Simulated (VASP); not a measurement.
# CuI (Fm-3m) in VASP: further runs, part 2 of 2

VASP 6.6.1. The steps go on from the part before.

### Step 3. Single point, PBE

This run uses another cell than the first one, of 23.30 Å³/atom, 0.971 times its volume.

The input, INCAR:

```
ALGO = Normal ; EDIFF = 1E-7
ENCUT = 520 ; GGA = PE
ISIF = 2 ; ISMEAR = -1
LASPH = T ; LCHARG = F
LREAL = F ; LWAVE = F
NBANDS = 16 ; NELM = 80
PREC = Accurate ; SIGMA = 0.02
```

The input, KPOINTS:

```
k-points
0
Gamma
  8 8 8
```

The input, POSCAR:

```
CuI
1.0
    0.0000000000      2.8561103547      2.8561103547
    2.8561103547      0.0000000000      2.8561103547
    2.8561103547      2.8561103547      0.0000000000
Cu I
1 1
Direct
    0.0000000000      0.0000000000      0.0000000000
    0.5000000000      0.5000000000      0.5000000000
```

Potentials or basis: VASP PAW PBE potentials, release 64 (Cu, I).

On the command line:

```bash
$ cat potpaw_PBE.64/Cu/POTCAR potpaw_PBE.64/I/POTCAR > POTCAR
$ mpirun -np 1 vasp_std > vasp.out
```

OUTCAR:

```text
EDIFF = 1E-7
   ENCUT = 520
   GGA = PE
   ISIF = 2
   ISMEAR = -1
   LASPH = T
   LREAL = F
   NELM = 80
   PREC = Accurate

 ion  position               nearest neighbor table
   1  0.000  0.000  0.000-   2 2.86   2 2.86   2 2.86   2 2.86   2 2.86   2 2.86
   2  0.500  0.500  0.500-   1 2.86   1 2.86   1 2.86   1 2.86   1 2.86   1 2.86

  LATTYP: Found a face centered cubic cell.
 ALAT       =     5.7122207094

  Lattice vectors:

 A1 = (   0.0000000000,   2.8561103547,   2.8561103547)
 A2 = (   2.8561103547,   0.0000000000,   2.8561103547)
 A3 = (   2.8561103547,   2.8561103547,   0.0000000000)

Analysis of symmetry for initial positions (statically):
=====================================================================
 Subroutine PRICEL returns:
 Original cell was already a primitive cell.

 Routine SETGRP: Setting up the symmetry group for a
 face centered cubic supercell.

 Subroutine GETGRP returns: Found 48 space group operations
 (whereof 48 operations were pure point group operations)
 out of a pool of 48 trial point group operations.
[... 158 lines left out ...]
  free energy    TOTEN  =        -5.09245232 eV

  energy without entropy =       -5.09190043  energy(sigma->0) =       -5.09217637

 E-fermi :   6.3189     XC(G=0): -10.0534

 val. band max:        6.3050898151   @ k =   0.5000   0.0000   0.0000
 cond. band min:       6.4539959474   @ k =   0.3750   0.3750   0.0000
 fundamental gap:      0.1489061324
 Fermi energy:         6.3188786513

 k-point     1 :       0.0000    0.0000    0.0000
  band No.  band energies     occupation
      1      -8.0231      2.00000
      2       4.3254      2.00000
      3       4.3254      2.00000
      4       4.3444      2.00000
      5       4.3444      2.00000
      6       4.3444      2.00000
[... 433 lines left out ...]
      3       2.1775      2.00000
      4       2.6618      2.00000
      5       4.5396      2.00000
      6       4.5595      2.00000
[... 8 lines left out ...]
     15      16.3013      0.00000
     16      19.2002      0.00000

 [... further k-points ...]

------------------------ aborting loop because EDIFF is reached ----------------------------------------

  FORCE on cell =-STRESS in cart. coord.  units (eV):
  Direction    XX          YY          ZZ          XY          YZ          ZX
  --------------------------------------------------------------------------------------
  -------------------------------------------------------------------------------------
  Total        0.2108953      0.2108953      0.2108953      0.0000000     -0.0000000      0.0000000
  in kB        7.2514099      7.2514099      7.2514099      0.0000000     -0.0000000      0.0000000
  external PRESSURE =       7.2514099 kB  Pullay stress =       0.0000000 kB

 VOLUME and BASIS-vectors are now :
 -----------------------------------------------------------------------------
  energy-cutoff  :      520.00
  volume of cell :       46.60
      direct lattice vectors                 reciprocal lattice vectors
     0.000000000  2.856110355  2.856110355    -0.175063264  0.175063264  0.175063264
     2.856110355  0.000000000  2.856110355     0.175063264 -0.175063264  0.175063264
     2.856110355  2.856110355  0.000000000     0.175063264  0.175063264 -0.175063264

 POSITION                                       TOTAL-FORCE (eV/Angst)
 -----------------------------------------------------------------------------------
      0.00000      0.00000      0.00000        -0.000000     -0.000000     -0.000000
      2.85611      2.85611      2.85611         0.000000      0.000000      0.000000
 -----------------------------------------------------------------------------------
    total drift:                               -0.000000      0.000000      0.000000

  FREE ENERGIE OF THE ION-ELECTRON SYSTEM (eV)
  ---------------------------------------------------
  free  energy   TOTEN  =        -5.0924523183 eV

  energy  without entropy=       -5.0919004296  energy(sigma->0) =       -5.09217637
```

Wall time 21 s (1 thread of Intel Xeon Platinum 8259CL at 2.50GHz (Skylake/Cascade Lake), shared host); peak memory 0.17 GiB.

What came out:

| Quantity | Value |
| --- | --- |
| Free energy | -5.0925 eV |
| Pressure | 0.7 GPa |
| Band gap on the k mesh | zero (band 9 reaches 6.31 eV, above the bottom of band 10 at 5.84 eV) |

Levels at points of the mesh, in eV from the Fermi level:
```tsv
k point	band 5	band 6	band 7	band 8	band 9	band 10	band 11	band 12	band 13	band 14
(0.00, 0.00, 0.00)	-1.97	-1.97	-1.83	-1.83	-1.83	0.89	7.32	7.32	7.32	8.69
(0.50, 0.00, 0.00)	-1.75	-1.75	-1.66	-0.01	-0.01	2.76	4.38	4.38	5.66	10.72
(0.50, 0.50, 0.00)	-2.24	-1.88	-1.67	-1.67	-1.56	-0.48	4.40	10.03	10.03	10.41
```

Caveat: spin-orbit coupling is left out, which moves the levels of the heavy elements; semilocal functionals often make such compounds metallic where correlation or magnetic order opens a gap, which also shifts bond lengths.

### Step 4. Single point, r2SCAN (volume changed by +6%)

The input, POSCAR:

```
CuI
1.0
    0.0000000000      2.9121267399      2.9121267399
    2.9121267399      0.0000000000      2.9121267399
    2.9121267399      2.9121267399      0.0000000000
Cu I
1 1
Direct
    0.0000000000      0.0000000000      0.0000000000
    0.5000000000      0.5000000000      0.5000000000
```

The input, INCAR.step1:

```
PREC     = Accurate       # precision mode
ENCUT    = 520            # plane-wave cutoff, eV
ISMEAR   = -1             # smearing method
SIGMA    = 0.02           # smearing width, eV
LREAL    = F              # projectors in reciprocal space
LASPH    = T              # aspherical terms in the spheres
NELM     = 60             # most SCF steps
NBANDS   = 16             # bands
GGA      = PE             # functional
ALGO     = Normal         # electronic algorithm
EDIFF    = 1E-4           # SCF threshold, eV
LWAVE    = T              # write WAVECAR
LCHARG   = F              # write CHGCAR
```

The input, INCAR.step2:

```
PREC     = Accurate       # precision mode
ENCUT    = 520            # plane-wave cutoff, eV
EDIFF    = 1E-6           # SCF threshold, eV
ISMEAR   = -1             # smearing method
SIGMA    = 0.02           # smearing width, eV
LREAL    = F              # projectors in reciprocal space
LASPH    = T              # aspherical terms in the spheres
NELM     = 60             # most SCF steps
ALGO     = Normal         # electronic algorithm
ISIF     = 2              # what is computed and relaxed
LWAVE    = F              # write WAVECAR
LCHARG   = T              # write CHGCAR
METAGGA  = R2SCAN         # meta-GGA
LMIXTAU  = T            
LELF     = T              # ELF
LVHAR    = T            
NBANDS   = 16             # bands
ISTART   = 1
```

The input, KPOINTS:

```
Automatic mesh
0
Gamma
  6 6 6
```

On the command line:

```bash
$ cat potpaw_PBE.64/Cu/POTCAR potpaw_PBE.64/I/POTCAR > POTCAR
$ cp INCAR.step1 INCAR
$ mpirun -np 1 vasp_std > vasp.out
$ cp INCAR.step2 INCAR
$ mpirun -np 1 vasp_std > vasp.out
```

Run time: 42 s. Hardware: 1 thread of Intel Xeon Platinum 8259CL at 2.50GHz (Skylake/Cascade Lake), shared host; peak memory 0.19 GiB.

The run converged. Its results:

* Free energy: -35.3141 eV
* Pressure: -2.6 GPa

Levels at points of the mesh, in eV from the Fermi level:
```tsv
k point	band 5	band 6	band 7	band 8	band 9	band 10	band 11	band 12	band 13	band 14
(0.00, 0.00, 0.00)	-1.75	-1.75	-1.72	-1.72	-1.72	1.30	7.74	7.74	7.74	9.24
(0.50, 0.00, 0.00)	-1.53	-1.53	-1.44	-0.02	-0.02	3.31	4.88	4.88	5.89	11.17
(0.50, 0.50, 0.00)	-1.94	-1.65	-1.46	-1.46	-1.36	-0.02	4.84	10.47	10.47	10.73
```

Caveat: the cell differs from its parent crystal (volume changed by +6%); the PAW data sets were made with another functional, which shifts forces and pressure a little; spin-orbit coupling is left out, which moves the levels of the heavy elements; semilocal functionals often make such compounds metallic where correlation or magnetic order opens a gap, which also shifts bond lengths.

### Step 5. Single point, r2SCAN

This run uses another cell than the first one, of 23.30 Å³/atom, 0.971 times its volume.

The input, POSCAR:

```
CuI
1.0
    0.0000000000      2.8561103547      2.8561103547
    2.8561103547      0.0000000000      2.8561103547
    2.8561103547      2.8561103547      0.0000000000
Cu I
1 1
Direct
    0.0000000000      0.0000000000      0.0000000000
    0.5000000000      0.5000000000      0.5000000000
```

The input, INCAR.step1:

```
SYSTEM = CuI
PREC     = Accurate       ! precision mode
ENCUT    = 520            ! plane-wave cutoff, eV
ISMEAR   = -1             ! smearing method
SIGMA    = 0.02           ! smearing width, eV
LREAL    = .False.        ! projectors in reciprocal space
LASPH    = .True.         ! aspherical terms in the spheres
NELM     = 60             ! most SCF steps
NBANDS   = 16             ! bands
GGA      = PE             ! functional
ALGO     = Normal         ! electronic algorithm
EDIFF    = 1E-4           ! SCF threshold, eV
LWAVE    = .True.         ! write WAVECAR
LCHARG   = .False.        ! write CHGCAR
```

The input, INCAR.step2:

```
SYSTEM = CuI
PREC     = Accurate       ! precision mode
ENCUT    = 520            ! plane-wave cutoff, eV
EDIFF    = 1E-7           ! SCF threshold, eV
ISMEAR   = -1             ! smearing method
SIGMA    = 0.02           ! smearing width, eV
LREAL    = .False.        ! projectors in reciprocal space
LASPH    = .True.         ! aspherical terms in the spheres
NELM     = 60             ! most SCF steps
ALGO     = Normal         ! electronic algorithm
ISIF     = 2              ! what is computed and relaxed
LWAVE    = .False.        ! write WAVECAR
LCHARG   = .False.        ! write CHGCAR
METAGGA  = R2SCAN         ! meta-GGA
LMIXTAU  = .True.       
NBANDS   = 16             ! bands
ISTART   = 1
```

The input, KPOINTS:

```
regular mesh
0
Gamma
  8 8 8
  0 0 0
```

On the command line:

```bash
$ cat potpaw_PBE.64/Cu/POTCAR potpaw_PBE.64/I/POTCAR > POTCAR
$ cp INCAR.step1 INCAR
$ mpirun -np 1 vasp_std > vasp.out
$ cp INCAR.step2 INCAR
$ mpirun -np 1 vasp_std > vasp.out
```

It took 93 s on 1 thread of Intel Xeon Platinum 8259CL at 2.50GHz (Skylake/Cascade Lake), shared host; peak memory 0.18 GiB.

Results (log left out):

- Free energy: -35.3402 eV
- Pressure: -0.1 GPa
- Band gap on the k mesh: zero (band 9 reaches 6.16 eV, above the bottom of band 10 at 6.04 eV)

Levels at points of the mesh, in eV from the Fermi level:
| k point | band 5 | band 6 | band 7 | band 8 | band 9 | band 10 | band 11 | band 12 | band 13 | band 14 |
| --- | --- | --- | --- | --- | --- | --- | --- | --- | --- | --- |
| (0.00, 0.00, 0.00) | -1.98 | -1.98 | -1.94 | -1.94 | -1.94 | 1.53 | 7.71 | 7.71 | 7.71 | 9.36 |
| (0.50, 0.00, 0.00) | -1.72 | -1.72 | -1.62 | -0.01 | -0.01 | 3.24 | 4.77 | 4.77 | 6.21 | 11.44 |
| (0.50, 0.50, 0.00) | -2.20 | -1.86 | -1.64 | -1.64 | -1.52 | -0.13 | 4.71 | 10.81 | 10.81 | 11.22 |

Caveat: the PAW data sets were made with another functional, which shifts forces and pressure a little; spin-orbit coupling is left out, which moves the levels of the heavy elements; semilocal functionals often make such compounds metallic where correlation or magnetic order opens a gap, which also shifts bond lengths.

### Step 6. Summary

```tsv
level	cell	k mesh	gap on the mesh (eV)	pressure (GPa)
r2SCAN	a = 4.079 Å, angles 60.0°, 2 atoms	6 × 6 × 6	none	-1.5
PBE	a = 4.039 Å, angles 60.0°, 2 atoms	8 × 8 × 8	none	0.7
r2SCAN	a = 4.118 Å, angles 60.0°, 2 atoms	6 × 6 × 6	-	-2.6
r2SCAN	a = 4.039 Å, angles 60.0°, 2 atoms	8 × 8 × 8	none	-0.1
```

Alike in all rows: task single point; potentials or basis VASP PAW PBE potentials, release 64 (Cu, I); no spin polarisation; cutoff (eV) 520; smearing fermi-dirac 0.02 eV.

Caveats: spin-orbit coupling is left out, which moves the levels of the heavy elements; semilocal functionals often make such compounds metallic where correlation or magnetic order opens a gap, which also shifts bond lengths; the PAW data sets were made with another functional, which shifts forces and pressure a little (some runs).

Total energies depend on the potentials used, so only differences within one code and one set of settings carry meaning.
